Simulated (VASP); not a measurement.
# Zn36H6C3O37 in VASP: single point with PBE+D3(BJ)

Aim: the single point of Zn36H6C3O37 with PBE+D3(BJ).

All numbers are computed with VASP 6.6.1; they aren't measurements. Logs are shortened: lines on timing, memory, paths and dates and some standing lists are left out, and cuts for length are marked.

**1. The cell of the first run**

The cell holds a slab with vacuum, 82 atoms: a = 9.750 Å, b = 10.414 Å, c = 22.067 Å, α = 90.00°, β = 90.00°, γ = 90.00°.

**2. Single point, PBE+D3(BJ)**

File INCAR:

```
  PREC = Accurate
  ENCUT = 520
  EDIFF = 1E-6
  ISMEAR = 0
  SIGMA = 0.03
  LREAL = Auto
  LASPH = T
  NELM = 120
  ALGO = Normal
  ISIF = 2
  LWAVE = F
  LCHARG = T
  GGA = PE
  IVDW = 12
  LELF = T
  LVHAR = T
  NBANDS = 383
  GGA_COMPAT = F
  NELMDL = -8
  NCORE = 4
```

File KPOINTS:

```
regular mesh
0
Gamma
  1 1 1
```

File POSCAR:

```
Zn36H6C3O37
1.0
    9.7500000000      0.0000000000      0.0000000000
    0.0000000000     10.4140000000      0.0000000000
    0.0000000000      0.0000000000     22.0673593120
Zn O C H
36 37 3 6
Direct
    0.1666666700      0.0000000000      0.1132895000
    0.0000000000      0.2500000000      0.1558045100
    0.0023416500      0.0003505100      0.2414379700
    0.1676933600      0.2543040500      0.2830706600
    0.1736505300     -0.0041896500      0.3684418100
   -0.0005759500      0.2544155300      0.4128921800
    0.1666666700      0.5000000000      0.1132895000
    0.0000000000      0.7500000000      0.1558045100
   -0.0049658400      0.4993871500      0.2396171900
    0.1678571400      0.7485285000      0.2817445300
    0.1645975600      0.4989642200      0.3672741500
   -0.0053116400      0.7505111200      0.4103484100
    0.5000000000      0.0000000000      0.1132895000
    0.3333333300      0.2500000000      0.1558045100
    0.3379125700      0.0054615600      0.2424370700
    0.4994463900      0.2469154400      0.2847830700
    0.5000323100      0.0051446200      0.3685521400
    0.3345702200      0.2554248600      0.4090623800
    0.5000000000      0.5000000000      0.1132895000
    0.3333333300      0.7500000000      0.1558045100
    0.3344915700      0.4968329100      0.2412400000
    0.5040811900      0.7479991300      0.2831461400
    0.4979251300      0.5000917000      0.3675151900
    0.3354146700      0.7516610100      0.4106114500
    0.8333333300      0.0000000000      0.1132895000
    0.6666666700      0.2500000000      0.1558045100
    0.6701332400     -0.0031110000      0.2392746000
    0.8319861900      0.2485653000      0.2859727200
    0.8369888100      0.0009130300      0.3696314900
    0.6676473700      0.2524683000      0.4100095700
    0.8333333300      0.5000000000      0.1132895000
    0.6666666700      0.7500000000      0.1558045100
    0.6665458000      0.4966350300      0.2415459300
    0.8328055000      0.7522233300      0.2844691000
    0.8353029700      0.4953419700      0.3683465400
    0.6643958000      0.7508063900      0.4107611900
    0.1666666700      0.1885000000      0.1132895000
    0.0000000000      0.4385000000      0.1558045100
    0.0009632900      0.1860395700      0.2373638300
    0.1686778000      0.4409902100      0.2823406100
    0.1671434300      0.1895893900      0.3671726800
   -0.0060947600      0.4374977600      0.4111071800
    0.1666666700      0.6885000000      0.1132895000
    0.0000000000      0.9385000000      0.1558045100
   -0.0000867100      0.6897339100      0.2409249800
    0.1675973500      0.9366726800      0.2828564300
    0.1616506700      0.6898331500      0.3671461600
    0.0001598300      0.9406003200      0.4110699700
    0.5000000000      0.1885000000      0.1132895000
    0.3333333300      0.4385000000      0.1558045100
    0.3320927900      0.1920215400      0.2411176900
    0.5030050400      0.4395266000      0.2843101400
    0.4960908200      0.1912925800      0.3667847800
    0.3393137100      0.4373084700      0.4098784800
    0.5000000000      0.6885000000      0.1132895000
    0.3333333300      0.9385000000      0.1558045100
    0.3319944000      0.6938272400      0.2417485200
    0.5012537300      0.9362820700      0.2840826600
    0.5012184800      0.6853511800      0.3663522800
    0.3346853100      0.9389801400      0.4117579300
    0.8333333300      0.1885000000      0.1132895000
    0.6666666700      0.4385000000      0.1558045100
    0.6695879600      0.1887522100      0.2391686000
    0.8359313700      0.4356186400      0.2812494900
    0.8301510500      0.1904634900      0.3672873900
    0.6645449800      0.4371877300      0.4109183900
    0.8333333300      0.6885000000      0.1132895000
    0.6666666700      0.9385000000      0.1558045100
    0.6733227800      0.6923501900      0.2403326600
    0.8325967800      0.9416678300      0.2842403800
    0.8361338800      0.6894138200      0.3694486000
    0.6652315300      0.9357793000      0.4103371700
    0.3332809600      0.7510922400      0.5027038500
    0.3332033100      0.7472461700      0.5536982500
    0.2390210600      0.8366360500      0.5891384700
    0.4264199100      0.6652081800      0.5915485200
    0.2998708200      0.8967384100      0.6182146000
    0.1738367200      0.7751187300      0.6207594600
    0.1732429300      0.8958414900      0.5636736300
    0.4835167500      0.6076593200      0.5625611600
    0.4893416600      0.7221826400      0.6200180800
    0.3640532000      0.6016812800      0.6178679400
```

Potentials or basis: VASP PAW PBE potentials, release 64 (Zn, O, C, H).

On the command line:

```
cat potpaw_PBE.64/Zn/POTCAR potpaw_PBE.64/O/POTCAR potpaw_PBE.64/C/POTCAR potpaw_PBE.64/H/POTCAR > POTCAR
mpirun -np 4 vasp_gam > vasp.out
```

OUTCAR:

```text
PREC = Accurate
   ENCUT = 520
   EDIFF = 1E-6
   ISMEAR = 0
   LREAL = Auto
   LASPH = T
   NELM = 120
   ISIF = 2
   GGA = PE
   IVDW = 12
   NELMDL = -8
 IVDW          = 12

 ion  position               nearest neighbor table
   1  0.167  0.000  0.113-  37 1.96  56 1.98  44 1.98
   2  0.000  0.250  0.156-  39 1.92  38 1.96  37 1.98  61 1.98
   3  0.002  0.000  0.241-  39 1.94  46 1.97  44 2.00  70 2.00
   4  0.168  0.254  0.283-  40 1.94  51 1.96  41 1.97  39 2.04
   5  0.174  0.996  0.368-  60 1.93  46 1.99  48 2.02  41 2.02
   6  0.999  0.254  0.413-  42 1.91  41 2.04  65 2.04
   7  0.167  0.500  0.113-  43 1.96  50 1.98  38 1.98
   8  0.000  0.750  0.156-  44 1.96  45 1.98  43 1.98  67 1.98
   9  0.995  0.499  0.240-  64 1.92  38 1.96  45 1.98  40 2.03
  10  0.168  0.749  0.282-  57 1.91  46 1.96  45 1.97  47 1.98
  11  0.165  0.499  0.367-  40 1.97  47 1.99  42 2.03  54 2.05
  12  0.995  0.751  0.410-  71 1.90  48 1.98  47 1.99
  13  0.500  0.000  0.113-  49 1.96  56 1.98  68 1.98
  14  0.333  0.250  0.156-  50 1.96  51 1.98  37 1.98  49 1.98
  15  0.338  0.005  0.242-  51 1.94  58 1.97  46 2.02  56 2.04
  16  0.499  0.247  0.285-  53 1.90  51 1.98  52 2.01  63 2.03
  17  0.500  0.005  0.369-  53 1.94  72 1.99  60 2.00  58 2.00
[... 40 lines left out ...]
  58  0.501  0.936  0.284-  22 1.96  15 1.97  17 2.00  27 2.02
  59  0.501  0.685  0.366-  23 1.93  22 1.95  36 1.99  24 2.01
  60  0.335  0.939  0.412-   5 1.93  24 1.95  17 2.00
  61  0.833  0.188  0.113-  25 1.96  26 1.98   2 1.98
  62  0.667  0.438  0.156-  26 1.96  31 1.98  19 1.98  33 1.99
  63  0.670  0.189  0.239-  26 1.95  28 1.99  27 2.00  16 2.03
  64  0.836  0.436  0.281-   9 1.92  28 1.95  33 1.97  35 2.02
  65  0.830  0.190  0.367-  28 1.89  30 1.95  29 1.98   6 2.04
  66  0.665  0.437  0.411-  30 1.92  23 2.00  35 2.01
  67  0.833  0.688  0.113-  31 1.96  32 1.98   8 1.98
  68  0.667  0.938  0.156-  27 1.94  32 1.96  25 1.98  13 1.98
  69  0.673  0.692  0.240-  34 1.94  32 1.96  22 1.99  33 2.04
  70  0.833  0.942  0.284-  27 1.96  34 1.97  29 1.98   3 2.00
  71  0.836  0.689  0.369-  12 1.90  34 1.99  36 2.01  35 2.02
  72  0.665  0.936  0.410-  36 1.93  17 1.99  29 2.02
  73  0.333  0.751  0.503-  74 1.13  24 2.03
  74  0.333  0.747  0.554-  73 1.13  76 1.50  75 1.52
  75  0.239  0.837  0.589-  79 1.05  77 1.07  78 1.14  74 1.52
  76  0.426  0.665  0.592-  80 1.04  81 1.06  82 1.07  74 1.50
  77  0.300  0.897  0.618-  75 1.07
  78  0.174  0.775  0.621-  75 1.14
  79  0.173  0.896  0.564-  75 1.05
  80  0.484  0.608  0.563-  76 1.04
  81  0.489  0.722  0.620-  76 1.06
  82  0.364  0.602  0.618-  76 1.07

  LATTYP: Found a simple orthorhombic cell.
 ALAT       =     9.7500000000
 B/A-ratio  =     1.0681025641
 C/A-ratio  =     2.2633189038

  Lattice vectors:

 A1 = (   9.7500000000,   0.0000000000,   0.0000000000)
 A2 = (   0.0000000000,  10.4140000000,   0.0000000000)
 A3 = (   0.0000000000,   0.0000000000,  22.0673593120)

Analysis of symmetry for initial positions (statically):
=====================================================================
 Subroutine PRICEL returns:
 Original cell was already a primitive cell.

 Routine SETGRP: Setting up the symmetry group for a
 simple orthorhombic supercell.

 Subroutine GETGRP returns: Found  1 space group operations
 (whereof  1 operations were pure point group operations)
 out of a pool of  8 trial point group operations.

[... 214 lines left out ...]
     0.102564103  0.000000000  0.000000000     1.000000000  0.000000000  0.000000000
     0.000000000  0.096024582  0.000000000     0.000000000  1.000000000  0.000000000
     0.000000000  0.000000000  0.045315798     0.000000000  0.000000000  1.000000000

  Length of vectors
     0.102564103  0.096024582  0.045315798

  Shift w.r.t. Gamma in fractional coordinates (k-lattice)
     0.000000000  0.000000000  0.000000000

 Subroutine IBZKPT returns following result:
 ===========================================

 Found      1 irreducible k-points:

 Following reciprocal coordinates:
            Coordinates               Weight
  0.000000  0.000000  0.000000      1.000000
   k-points           NKPTS =      1   k-points in BZ     NKDIM =      1   number of bands    NBANDS=    383
   number of dos      NEDOS =    301   number of ions     NIONS =     82
   total plane-waves  NPLWV = ******
   dimension x,y,z NGX =    80 NGY =   80 NGZ =  168
   dimension x,y,z NGXF=   160 NGYF=  160 NGZF=  336
   ions per type =              36  37   3   6
   NGX,Y,Z   is equivalent  to a cutoff of  13.64, 12.77, 12.66 a.u.
   NGXF,Y,Z  is equivalent  to a cutoff of  27.28, 25.54, 25.31 a.u.
 SYSTEM =  unknown system
   PREC   = accura    normal or accurate (medium, high low for compatibility)
   ISTART =      0    job   : 0-new  1-cont  2-samecut
   ICHARG =      2    charge: 1-file 2-atom 10-const
   ISPIN  =      1    spin polarized calculation?
   LNONCOLLINEAR =      F non collinear calculations
   LSORBIT =      F    spin-orbit coupling
   LASPH  =      T    aspherical Exc in radial PAW
   ENCUT  =  520.0 eV  38.22 Ry    6.18 a.u.  18.13 19.36 41.03*2*pi/ulx,y,z
   NELM   =    120;   NELMIN=  2; NELMDL= -8     # of ELM steps
   EDIFF  = 0.1E-05   stopping-criterion for ELM
   LREAL  =      T    real-space projection
   EDIFFG = 0.1E-04   stopping-criterion for IOM
   NSW    =      0    number of steps for IOM
   IBRION =     -1    ionic relax: 0-MD 1-quasi-New 2-CG
   NFREE  =      0    steps in history (QN), initial steepest desc. (CG)
   ISIF   =      2    stress and relaxation
   ISYM   =      2    0-nonsym 1-usesym 2-fastsym
   POTIM  = 0.5000    time-step for ionic-motion
   TEBEG  =    0.0;   TEEND  =   0.0 temperature during run
   PSTRESS=    0.0 pullay stress
   NELECT =     672.0000    total number of electrons
   NUPDOWN=      -1.0000    fix difference up-down
   EMIN   =  10.00;   EMAX   =-10.00  energy-range for DOS
   EFERMI =   0.00;   METHOD = LEGACY
   ISMEAR =     0;   SIGMA  =   0.03  broadening in eV -4-tet -1-fermi 0-gaus
   EFERMI_NEDOS =   21; number of points for ismear=-14 and -15
   IALGO  =     38    algorithm
   IMIX   =      4    mixing-type and parameters
     AMIX     =   0.40;   BMIX     =  1.00
     AMIX_MAG =   1.60;   BMIX_MAG =  1.00
  volume/ion in A,a.u.               =      27.32       184.40
  Fermi-wavevector in a.u.,A,eV,Ry     =   1.095823  2.070805 16.338257  1.200828
  Thomas-Fermi vector in A             =   2.232154
   LORBIT       =      0    0 simple, 1 ext, 2 COOP (PROOUT), +10 PAW based schemes
   GGA     = PE    functional components
   LHFCALC =     F    Hartree Fock is set to
   AEXX    =    0.0000 exact exchange contribution
   IVDW    =    12    specifies the selected vdW correction
   LEPSILON=     F    determine dielectric tensor
   LRPA    =     F    only Hartree local field effects (RPA)
 non-spin polarized calculation
 Gauss-broadening in eV      SIGMA  =   0.03
  energy-cutoff  :      520.00
  volume of cell :     2240.64
 maximum number of plane-waves:     30177
 NGX is ok and might be reduce to    80
   NGX = 37   NGY = 39   NGZ = 83

 number of electron     671.9999916 magnetization

 Free energy of the ion-electron system (eV)
  ---------------------------------------------------
  ext. energy  EPLUGINS =         0.00000000
  ---------------------------------------------------
  free energy    TOTEN  =      -360.59077344 eV

  energy without entropy =     -360.59077344  energy(sigma->0) =     -360.59077344

 E-fermi :  -1.8345     XC(G=0):  -5.1982

 val. band max:       -1.9958056705   @ k =   0.0000   0.0000   0.0000
 cond. band min:      -1.5396780535   @ k =   0.0000   0.0000   0.0000
 fundamental gap:      0.4561276170
 Fermi energy:        -1.8345312667

 k-point     1 :       0.0000    0.0000    0.0000
  band No.  band energies     occupation
      1     -26.4123      2.00000
      2     -20.5030      2.00000
      3     -20.3439      2.00000
      4     -20.3210      2.00000
      5     -20.2204      2.00000
      6     -20.1974      2.00000
[... 340 lines left out ...]
    347       1.0402      0.00000
    348       1.1548      0.00000
 [bands above 348 left out]

------------------------ aborting loop because EDIFF is reached ----------------------------------------

 Edisp (eV)  -12.62069

 E8    (eV) :    -4.8754

  FORCE on cell =-STRESS in cart. coord.  units (eV):
  Direction    XX          YY          ZZ          XY          YZ          ZX
  --------------------------------------------------------------------------------------
  -------------------------------------------------------------------------------------
  Total       4.17220    -3.21619    21.98806    -1.29997    -2.42238     1.01351
  in kB       2.98334    -2.29974    15.72262    -0.92955    -1.73213     0.72471
  external pressure =        5.47 kB  Pullay stress =        0.00 kB

 VOLUME and BASIS-vectors are now :
 -----------------------------------------------------------------------------
  energy-cutoff  :      520.00
  volume of cell :     2240.64
      direct lattice vectors                 reciprocal lattice vectors
     9.750000000  0.000000000  0.000000000     0.102564103  0.000000000  0.000000000
     0.000000000 10.414000000  0.000000000     0.000000000  0.096024582  0.000000000
     0.000000000  0.000000000 22.067359312     0.000000000  0.000000000  0.045315798

 POSITION                                       TOTAL-FORCE (eV/Angst)
 -----------------------------------------------------------------------------------
      1.62500      0.00000      2.50000         0.010982      1.149040      1.125080
      0.00000      2.60350      3.43819        -0.039576     -0.734034     -1.091927
      0.02283      0.00365      5.32790        -0.048973     -0.191909      0.230953
      1.63501      2.64832      6.24662        -0.513311     -0.398199     -0.357958
      1.69309     10.37037      8.13054        -0.370548     -0.392841      0.594563
      9.74438      2.64948      9.11144         0.203737      0.333907     -1.470804
[... 74 lines left out ...]
      4.77108      7.52081     13.68216         0.694309      0.677334      0.856701
      3.54952      6.26591     13.63471        -0.521956     -0.467356      0.835362
 -----------------------------------------------------------------------------------
    total drift:                                0.006245     -0.002268      0.009946

  FREE ENERGIE OF THE ION-ELECTRON SYSTEM (eV)
  ---------------------------------------------------
  free  energy   TOTEN  =      -373.2114607529 eV

  energy  without entropy=     -373.2114607529  energy(sigma->0) =     -373.21146075
```

Wall time 11 min (4 MPI ranks of AMD EPYC 7R43 (Zen 3), shared host); peak memory 0.61 GiB.

Results:

```
Free energy                : -373.2115 eV
Largest force              : 10.616 eV/Å
Dispersion energy per atom : -0.154 eV
```

Forces on the atoms (eV/Å):
```
Zn    0.011   1.149   1.125
Zn   -0.040  -0.734  -1.092
Zn   -0.049  -0.192   0.231
Zn   -0.513  -0.398  -0.358
Zn   -0.371  -0.393   0.595
Zn    0.204   0.334  -1.471
Zn   -0.016   1.203   1.067
Zn   -0.017  -0.753  -0.693
Zn    0.570   0.408   0.259
Zn   -0.293   0.112   0.087
Zn    0.169  -0.342   0.960
Zn    0.754   1.400  -0.879
Zn   -0.091   1.151   1.079
Zn   -0.022  -0.839  -0.889
Zn   -0.264  -0.574   0.047
Zn    0.372   0.340  -1.148
Zn   -0.115  -1.316   0.709
Zn   -0.407   0.558  -0.926
Zn    0.027   1.180   1.070
Zn   -0.014  -0.739  -0.620
Zn    0.226   0.664   0.097
Zn   -0.170   0.095  -0.474
Zn    0.415  -0.616   0.831
Zn   -0.240   0.619  -1.048
Zn    0.095   1.207   1.053
Zn    0.044  -0.771  -0.909
Zn   -0.304   0.319   0.656
Zn    0.309  -0.177  -1.415
Zn   -0.330  -0.799   0.604
Zn   -0.343   0.949  -0.989
Zn   -0.023   1.197   1.038
Zn    0.024  -0.824  -0.871
Zn    0.146   0.499   0.015
Zn    0.403   0.076  -0.245
Zn   -0.696  -0.121   0.314
Zn    0.031   0.852  -1.232
O     0.089  -0.496  -0.085
O     0.033   0.062  -1.107
O    -0.044   0.538   1.487
O    -0.434   0.141  -0.286
O    -0.305   0.007   1.201
O     0.880  -0.297   0.268
O     0.015  -0.593  -0.051
O    -0.038   0.038  -0.932
O    -0.227  -0.111   0.367
O     0.164   0.446  -0.369
O     0.329  -0.182   1.159
O     0.299  -0.553   0.154
O    -0.029  -0.517  -0.023
O     0.039   0.114  -0.861
O     0.230   0.119   0.354
O    -0.229  -0.250  -0.805
O     0.555  -0.083   1.463
O    -1.008  -0.065   0.210
O     0.012  -0.562  -0.011
O     0.059   0.229  -0.723
O     0.656  -0.769   0.037
O     0.178   0.484  -0.515
O     0.019   0.383   1.191
O     0.326   0.122  -0.357
O    -0.043  -0.547  -0.143
O    -0.028   0.151  -0.886
O    -0.363  -0.021   0.960
O    -0.346   0.242   0.229
O     0.366  -0.243   1.665
O     0.230  -0.252  -0.016
O     0.007  -0.579  -0.087
O    -0.017  -0.007  -1.200
O    -0.449  -0.591   0.459
O     0.256  -0.006  -0.364
O    -0.782  -0.566   0.642
O     0.179  -0.111   0.046
O     0.142  -0.575 -10.599
C    -0.564   1.085  10.410
C    -0.310  -2.034   1.726
C    -1.245   0.337  -0.349
H     0.517   0.425   0.581
H     0.579   0.648  -0.567
H    -0.785   0.683  -1.245
H     1.438  -1.179  -1.296
H     0.694   0.677   0.857
H    -0.522  -0.467   0.835
```

Caveat: the k points lie up to 0.64 Å⁻¹ apart; there is no dipole correction, which matters where the two faces differ.
